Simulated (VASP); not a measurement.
# InP (P1) in VASP: single point with PBEsol

Aim: the single point of InP with PBEsol.

Program: VASP 6.6.1. These are calculated values, not measurements. Logs are shortened: lines on timing, memory, paths and dates and some standing lists are left out, and cuts for length are marked.

## Step 1: The cell of the first run

The typed cell holds 16 atoms: a = 8.355 Å, b = 8.355 Å, c = 8.355 Å, α = 60.00°, β = 60.00°, γ = 60.00°.

## Step 2: Single point, PBEsol

INCAR

```
SYSTEM = InP
PREC = Accurate
ENCUT = 520
EDIFF = 1E-7
ISMEAR = -1
SIGMA = 0.026
LREAL = Auto
LASPH = .True.
NELM = 100
ALGO = Normal
ISIF = 2
LWAVE = .False.
LCHARG = .True.
GGA = PS
LELF = .True.
LVHAR = .True.
NBANDS = 86
```

KPOINTS

```
Automatic mesh
0
Gamma
  2 2 2
  0 0 0
```

POSCAR

```
InP
1.0
    0.0000000000      5.9075751983      5.9075751983
    5.9075751983      0.0000000000      5.9075751983
    5.9075751983      5.9075751983      0.0000000000
In P
8 8
Direct
    0.0061432142     -0.0001962734     -0.0052013726
    0.0043011725     -0.0021561300      0.5017540024
   -0.0005487023      0.4913014905      0.0076419679
    0.0028439756      0.5028668955      0.4982734711
    0.4956900085      0.0023090692      0.0013750142
    0.4950061407      0.0096435505      0.4921812931
    0.4990344432      0.5013392806      0.0042085795
    0.4907250272      0.5004510143      0.4970272745
    0.1169266538      0.1206620273      0.1275078141
    0.1282795351      0.1277229616      0.6260680357
    0.1444220296      0.6211397869      0.1190842226
    0.1291826975      0.6230293101      0.6312184568
    0.6234214337      0.1271384578      0.1264688091
    0.6351166721      0.1158694519      0.6190786198
    0.6301774205      0.6097011683      0.1306738339
    0.6176978502      0.6341308192      0.6300563895
```

Potentials or basis: VASP PAW PBE potentials, release 64 (In_d, P).

Started as:

```sh
> cat potpaw_PBE.64/In_d/POTCAR potpaw_PBE.64/P/POTCAR > POTCAR
> mpirun -np 1 vasp_std > vasp.out
```

OUTCAR:

```text
SYSTEM = InP
   PREC = Accurate
   ENCUT = 520
   EDIFF = 1E-7
   ISMEAR = -1
   LREAL = Auto
   LASPH = .True.
   NELM = 100
   ISIF = 2
   GGA = PS

 ion  position               nearest neighbor table
   1  0.006  1.000  0.995-   9 2.49  10 2.52  11 2.58  13 2.61
   2  0.004  0.998  0.502-  14 2.52   9 2.56  12 2.56  10 2.58
   3  0.999  0.491  0.008-  15 2.52   9 2.53  12 2.57  11 2.64
   4  0.003  0.503  0.498-  10 2.56  12 2.59  11 2.59  16 2.63
   5  0.496  0.002  0.001-  13 2.58   9 2.58  14 2.61  15 2.68
   6  0.495  0.010  0.492-  13 2.50  10 2.50  14 2.55  16 2.56
[... 8 lines left out ...]
  15  0.630  0.610  0.131-   7 2.50   8 2.50   3 2.52   5 2.68
  16  0.618  0.634  0.630-   7 2.55   6 2.56   4 2.63   8 2.69

  LATTYP: Found a face centered cubic cell.
 ALAT       =    11.8151503966

  Lattice vectors:

 A1 = (   0.0000000000,   5.9075751983,   5.9075751983)
 A2 = (   5.9075751983,   0.0000000000,   5.9075751983)
 A3 = (   5.9075751983,   5.9075751983,   0.0000000000)

Analysis of symmetry for initial positions (statically):
=====================================================================
 Subroutine PRICEL returns:
 Original cell was already a primitive cell.

 Routine SETGRP: Setting up the symmetry group for a
 face centered cubic supercell.

 Subroutine GETGRP returns: Found  1 space group operations
 (whereof  1 operations were pure point group operations)
 out of a pool of 48 trial point group operations.

The static configuration has the point symmetry C_1 .

Analysis of symmetry for dynamics (positions and initial velocities):
=====================================================================
 Subroutine PRICEL returns:
 Original cell was already a primitive cell.

 Routine SETGRP: Setting up the symmetry group for a
 face centered cubic supercell.

 Subroutine GETGRP returns: Found  1 space group operations
 (whereof  1 operations were pure point group operations)
 out of a pool of 48 trial point group operations.

The dynamic configuration has the point symmetry C_1 .

 Subroutine INISYM returns: Found  1 space group operations
 (whereof  1 operations are pure point group operations),
 and found     1 'primitive' translations

----------------------------------------------------------------------------------------

                                     Primitive cell

  volume of cell :     412.3422

  direct lattice vectors                    reciprocal lattice vectors
     0.000000000  5.907575198  5.907575198    -0.084637094  0.084637094  0.084637094
     5.907575198  0.000000000  5.907575198     0.084637094 -0.084637094  0.084637094
     5.907575198  5.907575198  0.000000000     0.084637094  0.084637094 -0.084637094

  length of vectors
     8.354572966  8.354572966  8.354572966     0.146595748  0.146595748  0.146595748

  position of ions in fractional coordinates (direct lattice)
     0.006143214  0.999803727  0.994798627
     0.004301172  0.997843870  0.501754002
     0.999451298  0.491301490  0.007641968
     0.002843976  0.502866895  0.498273471
     0.495690008  0.002309069  0.001375014
     0.495006141  0.009643551  0.492181293
[... 8 lines left out ...]
     0.630177420  0.609701168  0.130673834
     0.617697850  0.634130819  0.630056389

  ion indices of the primitive-cell ions
   primitive index   ion index
                 1           1
                 2           2
                 3           3
                 4           4
                 5           5
                 6           6
[... 8 lines left out ...]
                15          15
                16          16

----------------------------------------------------------------------------------------

 KPOINTS: Automatic mesh

Automatic generation of k-mesh.
 Grid dimensions read from file:
 generate k-points for:    2    2    2

 Generating k-lattice:

  Cartesian coordinates                     Fractional coordinates (reciprocal lattice)
    -0.042318547  0.042318547  0.042318547     0.500000000  0.000000000  0.000000000
     0.042318547 -0.042318547  0.042318547     0.000000000  0.500000000  0.000000000
     0.042318547  0.042318547 -0.042318547     0.000000000  0.000000000  0.500000000

  Length of vectors
     0.073297874  0.073297874  0.073297874

  Shift w.r.t. Gamma in fractional coordinates (k-lattice)
     0.000000000  0.000000000  0.000000000

 Subroutine IBZKPT returns following result:
 ===========================================

 Found      8 irreducible k-points:

 Following reciprocal coordinates:
            Coordinates               Weight
  0.000000  0.000000  0.000000      1.000000
  0.500000  0.000000  0.000000      1.000000
  0.000000  0.500000  0.000000      1.000000
  0.000000  0.000000  0.500000      1.000000
  0.500000  0.500000  0.500000      1.000000
  0.500000  0.500000  0.000000      1.000000
  0.000000  0.500000  0.500000      1.000000
  0.500000  0.000000  0.500000      1.000000
   k-points           NKPTS =      8   k-points in BZ     NKDIM =      8   number of bands    NBANDS=     86
   number of dos      NEDOS =    301   number of ions     NIONS =     16
   total plane-waves  NPLWV = 262144
   dimension x,y,z NGX =    64 NGY =   64 NGZ =   64
   dimension x,y,z NGXF=   128 NGYF=  128 NGZF=  128
   ions per type =               8   8
   NGX,Y,Z   is equivalent  to a cutoff of  12.74, 12.74, 12.74 a.u.
   NGXF,Y,Z  is equivalent  to a cutoff of  25.47, 25.47, 25.47 a.u.
 SYSTEM =  InP
   PREC   = accura    normal or accurate (medium, high low for compatibility)
   ISTART =      0    job   : 0-new  1-cont  2-samecut
   ICHARG =      2    charge: 1-file 2-atom 10-const
   ISPIN  =      1    spin polarized calculation?
   LNONCOLLINEAR =      F non collinear calculations
   LSORBIT =      F    spin-orbit coupling
   LASPH  =      T    aspherical Exc in radial PAW
   ENCUT  =  520.0 eV  38.22 Ry    6.18 a.u.  15.53 15.53 15.53*2*pi/ulx,y,z
   NELM   =    100;   NELMIN=  2; NELMDL= -5     # of ELM steps
   EDIFF  = 0.1E-06   stopping-criterion for ELM
   LREAL  =      T    real-space projection
   EDIFFG = 0.1E-05   stopping-criterion for IOM
   NSW    =      0    number of steps for IOM
   IBRION =     -1    ionic relax: 0-MD 1-quasi-New 2-CG
   NFREE  =      0    steps in history (QN), initial steepest desc. (CG)
   ISIF   =      2    stress and relaxation
   ISYM   =      2    0-nonsym 1-usesym 2-fastsym
   POTIM  = 0.5000    time-step for ionic-motion
   TEBEG  =    0.0;   TEEND  =   0.0 temperature during run
   PSTRESS=    0.0 pullay stress
   NELECT =     144.0000    total number of electrons
   NUPDOWN=      -1.0000    fix difference up-down
   EMIN   =  10.00;   EMAX   =-10.00  energy-range for DOS
   EFERMI =   0.00;   METHOD = LEGACY
   ISMEAR =    -1;   SIGMA  =   0.03  broadening in eV -4-tet -1-fermi 0-gaus
   EFERMI_NEDOS =   21; number of points for ismear=-14 and -15
   IALGO  =     38    algorithm
   IMIX   =      4    mixing-type and parameters
     AMIX     =   0.40;   BMIX     =  1.00
     AMIX_MAG =   1.60;   BMIX_MAG =  1.00
  volume/ion in A,a.u.               =      25.77       173.91
  Fermi-wavevector in a.u.,A,eV,Ry     =   1.152860  2.178589 18.083301  1.329085
  Thomas-Fermi vector in A             =   2.289508
   LORBIT       =      0    0 simple, 1 ext, 2 COOP (PROOUT), +10 PAW based schemes
   GGA     = PS    functional components
   LHFCALC =     F    Hartree Fock is set to
   AEXX    =    0.0000 exact exchange contribution
   IVDW    =     0    specifies the selected vdW correction
   LEPSILON=     F    determine dielectric tensor
   LRPA    =     F    only Hartree local field effects (RPA)
 non-spin polarized calculation
  energy-cutoff  :      520.00
  volume of cell :      412.34
 maximum number of plane-waves:     11094
 NGX is ok and might be reduce to    64
   NGX = 31   NGY = 31   NGZ = 31

 number of electron     144.0000001 magnetization

 Free energy of the ion-electron system (eV)
  ---------------------------------------------------
  ext. energy  EPLUGINS =         0.00000000
  ---------------------------------------------------
  free energy    TOTEN  =       -71.92817089 eV

  energy without entropy =      -71.92808450  energy(sigma->0) =      -71.92812770

 E-fermi :   5.1519     XC(G=0):  -9.3568

 val. band max:        4.9646803725   @ k =   0.0000   0.0000   0.0000
 cond. band min:       5.3371282663   @ k =   0.0000   0.0000   0.0000
 fundamental gap:      0.3724478938
 Fermi energy:         5.1518825466

 k-point     1 :       0.0000    0.0000    0.0000
  band No.  band energies     occupation
      1      -9.5177      2.00000
      2      -9.4884      2.00000
      3      -9.4761      2.00000
      4      -9.4361      2.00000
      5      -9.4108      2.00000
      6      -9.3966      2.00000
[... 76 lines left out ...]
     83       7.2096      0.00000
     84       8.8240      0.00000

 k-point     2 :       0.5000    0.0000    0.0000
  band No.  band energies     occupation
      1      -9.5060      2.00000
      2      -9.4637      2.00000
      3      -9.4513      2.00000
      4      -9.4250      2.00000
      5      -9.4031      2.00000
      6      -9.4013      2.00000
[... 76 lines left out ...]
     83       9.0197      0.00000
     84       9.1599      0.00000

 k-point     3 :       0.0000    0.5000    0.0000
  band No.  band energies     occupation
      1      -9.5013      2.00000
      2      -9.4627      2.00000
      3      -9.4478      2.00000
      4      -9.4414      2.00000
      5      -9.4145      2.00000
      6      -9.3983      2.00000
[... 76 lines left out ...]
     83       9.1022      0.00000
     84       9.1172      0.00000

 k-point     4 :       0.0000    0.0000    0.5000
  band No.  band energies     occupation
      1      -9.5003      2.00000
      2      -9.4639      2.00000
      3      -9.4480      2.00000
      4      -9.4364      2.00000
      5      -9.4234      2.00000
      6      -9.3820      2.00000
[... 76 lines left out ...]
     83       9.0569      0.00000
     84       9.1696      0.00000

 k-point     5 :       0.5000    0.5000    0.5000
  band No.  band energies     occupation
      1      -9.4962      2.00000
      2      -9.4641      2.00000
      3      -9.4506      2.00000
      4      -9.4408      2.00000
      5      -9.4185      2.00000
      6      -9.3950      2.00000
[... 76 lines left out ...]
     83       9.0177      0.00000
     84       9.1653      0.00000

 k-point     6 :       0.5000    0.5000    0.0000
  band No.  band energies     occupation
      1      -9.4964      2.00000
      2      -9.4564      2.00000
      3      -9.4400      2.00000
      4      -9.4248      2.00000
      5      -9.4175      2.00000
      6      -9.3882      2.00000
[... 76 lines left out ...]
     83       9.0889      0.00000
     84       9.2517      0.00000

 k-point     7 :       0.0000    0.5000    0.5000
  band No.  band energies     occupation
      1      -9.4937      2.00000
      2      -9.4624      2.00000
      3      -9.4377      2.00000
      4      -9.4289      2.00000
      5      -9.4089      2.00000
      6      -9.3908      2.00000
[... 76 lines left out ...]
     83       9.1063      0.00000
     84       9.3089      0.00000

 k-point     8 :       0.5000    0.0000    0.5000
  band No.  band energies     occupation
      1      -9.4962      2.00000
      2      -9.4574      2.00000
      3      -9.4446      2.00000
      4      -9.4215      2.00000
      5      -9.4072      2.00000
      6      -9.3895      2.00000
[... 76 lines left out ...]
     83       9.1239      0.00000
     84       9.1720      0.00000
 [bands above 84 left out]

------------------------ aborting loop because EDIFF is reached ----------------------------------------

  FORCE on cell =-STRESS in cart. coord.  units (eV):
  Direction    XX          YY          ZZ          XY          YZ          ZX
  --------------------------------------------------------------------------------------
  -------------------------------------------------------------------------------------
  Total       -1.3056229     -1.3732174     -1.3211193     -0.3796508      0.8858893     -1.9392795
  in kB       -5.0730667     -5.3357088     -5.1332786     -1.4751534      3.4421697     -7.5351727
  external PRESSURE =      -5.1806847 kB  Pullay stress =       0.0000000 kB

 VOLUME and BASIS-vectors are now :
 -----------------------------------------------------------------------------
  energy-cutoff  :      520.00
  volume of cell :      412.34
      direct lattice vectors                 reciprocal lattice vectors
     0.000000000  5.907575198  5.907575198    -0.084637094  0.084637094  0.084637094
     5.907575198  0.000000000  5.907575198     0.084637094 -0.084637094  0.084637094
     5.907575198  5.907575198  0.000000000     0.084637094  0.084637094 -0.084637094

 POSITION                                       TOTAL-FORCE (eV/Angst)
 -----------------------------------------------------------------------------------
     11.78326      5.91314      5.94271        -0.028038     -0.138082     -0.644287
      8.85899      2.98956      5.92025         0.009722      0.100004      0.053643
      2.94755      5.94948      8.80673         0.102665      0.201089      0.483367
      5.91431      2.96039      2.98752         0.337244     -0.282133     -0.077737
      0.02176      2.93645      2.94197        -0.404461      0.106470     -0.060470
      2.96457      5.83188      2.98126        -0.122781      0.637864     -0.109752
[... 8 lines left out ...]
      4.37382      4.49479      7.32468         0.599809     -0.401158      0.669055
      7.46828      7.37120      7.39527        -0.754153     -0.114322     -0.031079
 -----------------------------------------------------------------------------------
    total drift:                               -0.003390     -0.000009     -0.023688

  FREE ENERGIE OF THE ION-ELECTRON SYSTEM (eV)
  ---------------------------------------------------
  free  energy   TOTEN  =       -71.9281708905 eV

  energy  without entropy=      -71.9280845032  energy(sigma->0) =      -71.92812770
```

It took 6.2 min on 1 thread of Intel Xeon Platinum 8488C (Sapphire Rapids), shared host; peak memory 0.62 GiB.

What came out:

- Free energy: -71.9282 eV
- Pressure: -0.5 GPa
- Largest force: 1.548 eV/Å
- Band gap on the k mesh: 0.37 eV

Forces on the atoms (eV/Å):
```
In  -0.028 -0.138 -0.644
In   0.010  0.100  0.054
In   0.103  0.201  0.483
In   0.337 -0.282 -0.078
In  -0.404  0.106 -0.060
In  -0.123  0.638 -0.110
In  -0.840  0.250  0.474
In   0.014  1.171  0.337
P    0.057  0.586  0.450
P   -0.027 -0.499 -0.115
P    0.711 -0.883 -1.053
P    0.167 -0.415 -0.439
P   -0.578 -0.166  0.174
P    0.756 -0.154 -0.112
P    0.600 -0.401  0.669
P   -0.754 -0.114 -0.031
```

Levels at points of the mesh, in eV from the valence-band top:
| k point | band 68 | band 69 | band 70 | band 71 | band 72 | band 73 | band 74 | band 75 | band 76 | band 77 |
| --- | --- | --- | --- | --- | --- | --- | --- | --- | --- | --- |
| (0.00, 0.00, 0.00) | -0.93 | -0.91 | -0.14 | -0.07 | 0.00 | 0.37 | 1.12 | 1.20 | 1.25 | 1.29 |
| (0.50, 0.00, 0.00) | -1.62 | -0.72 | -0.69 | -0.58 | -0.44 | 1.48 | 1.64 | 2.20 | 2.25 | 2.29 |
| (0.00, 0.50, 0.00) | -1.67 | -0.71 | -0.67 | -0.64 | -0.48 | 1.45 | 1.51 | 2.17 | 2.22 | 2.27 |
| (0.00, 0.00, 0.50) | -1.69 | -0.73 | -0.65 | -0.60 | -0.46 | 1.46 | 1.59 | 2.11 | 2.23 | 2.27 |
| (0.50, 0.50, 0.50) | -1.70 | -0.74 | -0.64 | -0.61 | -0.50 | 1.47 | 1.51 | 2.14 | 2.19 | 2.32 |
| (0.50, 0.50, 0.00) | -1.40 | -1.16 | -1.08 | -1.05 | -0.96 | 2.22 | 2.29 | 2.65 | 2.67 | 2.72 |
| (0.00, 0.50, 0.50) | -1.39 | -1.19 | -1.07 | -0.99 | -0.97 | 2.22 | 2.29 | 2.63 | 2.70 | 2.71 |
| (0.50, 0.00, 0.50) | -1.41 | -1.24 | -1.08 | -1.03 | -0.89 | 2.21 | 2.28 | 2.62 | 2.63 | 2.72 |

Caveat: the k points lie up to 0.46 Å⁻¹ apart; the PAW data sets were made with another functional, which shifts forces and pressure a little; spin-orbit coupling is left out, which moves the levels of the heavy elements.
